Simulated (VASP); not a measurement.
Sn2O3, 10 atoms in the cell. It takes space group Pn-3m (No. 224, cubic). Conventional cell: a = 5.218 Å, b = 5.218 Å, c = 5.218 Å, α = 90.00°, β = 90.00°, γ = 90.00°. Within 3.0 Å of Sn (site symmetry -3m) lie 6 O at 2.26 Å. O (site symmetry -42m) has 4 Sn at 2.26 Å and 4 O at 2.61 Å within 3.0 Å. 

- Program: VASP 6.6.1
- Task: single point
- Functional: PBE
- Potentials or basis: VASP PAW PBE potentials, release 64 (Sn_d, O)
- Cutoff: 520 eV
- k mesh: 11 × 11 × 11
- Occupations: fermi-dirac, width 0.0612256 eV
- Spin: no spin polarisation
- Dipole correction: no
- Further INCAR settings: ALGO = Normal; EDIFF = 1e-06; NBANDS = 57

Potentials or basis: VASP PAW PBE potentials, release 64 (Sn_d, O).

Run with:

```bash
$ cat potpaw_PBE.64/Sn_d/POTCAR potpaw_PBE.64/O/POTCAR > POTCAR
$ mpirun -np 1 vasp_std > vasp.out
```

Hardware: 1 thread of Intel(R) Xeon(R) Processor (Emerald Rapids) (shared host).

Problem. Estimate the wall time of this run.

Solution. Run time: 6.9 min on 1 thread of Intel(R) Xeon(R) Processor (Emerald Rapids), on a shared host, peak memory 0.45 GiB. Counts: scf iterations 15, k points 56.
